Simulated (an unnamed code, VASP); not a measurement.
**One calculation of LiSc12, two programs**

```
Sc Li
1.0
     6.62000    0.00000    0.00000
    -4.96500    8.59963    0.00000
     0.00000    0.00000    5.27614
Sc Li
12 1
Cartesian
  0.0247 -0.1097 -0.1519
  -0.0431 1.8633 2.5278
  -1.6314 2.9694 -0.1031
  -1.6374 4.7735 2.5641
  -3.5540 5.4615 0.0028
  -3.3089 7.6695 2.4875
  3.3818 0.4542 -0.0601
  3.3202 2.0116 2.5632
  1.5971 2.8148 -0.0622
  1.6269 4.7295 2.6335
  0.2246 5.5021 0.0031
  0.0269 7.6394 2.5027
  -1.6843 6.7761 4.8819
```

Alike in both runs: functional PBE; k mesh 4 × 3 × 4; occupations fermi-dirac, width 0.05 eV; no spin polarisation.

The unnamed code relaxed the structure, and its values are those at the end. VASP's run is a single point on that final structure, the one shown.

|  | VASP | unnamed code |
| --- | --- | --- |
| version | VASP 6.6.1 | unnamed code |
| potentials or method | VASP PAW PBE potentials, release 64 (Sc_sv, Li_sv) | scalar-relativistic, plane waves, PAW |
| plane-wave cutoff (eV) | 520 | 420 |
| valence electrons in the cell | 135 | 135 |

|  | VASP | unnamed code | unnamed code less VASP |
| --- | --- | --- | --- |
| rms of the force components (eV/Å) | 0.005 | 0.005 | -0.0005 |

With one functional, cell and mesh, what is left measures potentials, basis and numerics.

Noted on VASP's run: the cutoff is under 1.25 times that of the potentials, so the pressure is a little rough.

Cost of the runs:

|  | unnamed code | VASP |
| --- | --- | --- |
| wall time | 299 s | not given |
| run on | 4 threads | 1 core |
| processor | Arm Neoverse V1 | Intel Xeon Platinum 8259CL (Skylake/Cascade Lake) |
| launch command | `dft run input.yaml --threads 4 --pin off --max-ram 10240MiB --backend cpu --events-out ev --progress --plain --runs-dir out` | `mpirun -np 1 vasp_std > vasp.out` |

Each run was timed once on a shared host, so it is rough. The unnamed code's time covers its whole relaxation, of 17 steps. The unnamed code was a development build.
